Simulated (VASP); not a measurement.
VO2:

```
V O
1.0
     4.53705    0.00000    0.00000
     0.00000    4.53705    0.00000
     0.00000    0.00000    3.06461
V O
2 4
Direct
  0.50000 0.50000 0.50000
  0.00000 0.00000 0.00000
  0.20036 0.79964 0.50000
  0.79964 0.20036 0.50000
  0.70036 0.70036 0.00000
  0.29964 0.29964 0.00000
```

Base run:

- Program: VASP 6.6.1
- Functional: PBE
- Potentials or basis: VASP PAW PBE potentials, release 64 (V_sv, O)
- Cutoff: 600 eV
- k mesh: 6 × 6 × 9
- Occupations: fermi-dirac, width 0.05 eV
- Spin: collinear spin, ferromagnetic start
- Starting moments: [2.0, 2.0, 0.0, 0.0, 0.0, 0.0] μB

Its results: band gap on the k mesh zero (filled and empty bands overlap); pressure -12.2 GPa; net moment 2.00 μB per cell; site moments V +1.09; O -0.07 μB; largest force 0.246 eV/Å.

Problem. The run is repeated on the same cell with these changes: functional from PBE to LDA; potentials or basis from VASP PAW PBE potentials, release 64 (V_sv, O) to VASP PAW LDA potentials, release 64 (V_sv, O). What comes out?

Solution. Band gap on the k mesh zero (filled and empty bands overlap); pressure -25.6 GPa; net moment 2.00 μB per cell; site moments V +1.04; O -0.05 μB; largest force 0.330 eV/Å.

Caveats: semilocal functionals often make such compounds metallic where correlation or magnetic order opens a gap, which also shifts bond lengths; the stress differs along the axes, from -23 to -7 GPa (at least some runs); the stress differs along the axes, from -39 to -19 GPa (at least some runs).

Wall time of the runs with 6 atoms in the input: PBE single point, 5.9 min; LDA single point, 7.2 min. They ran on one MPI rank of virtual AMD Turin. Launch command: `mpirun -np 1 vasp_std > vasp.out`. Each time covers all that its run computed. The hosts were shared with other jobs.
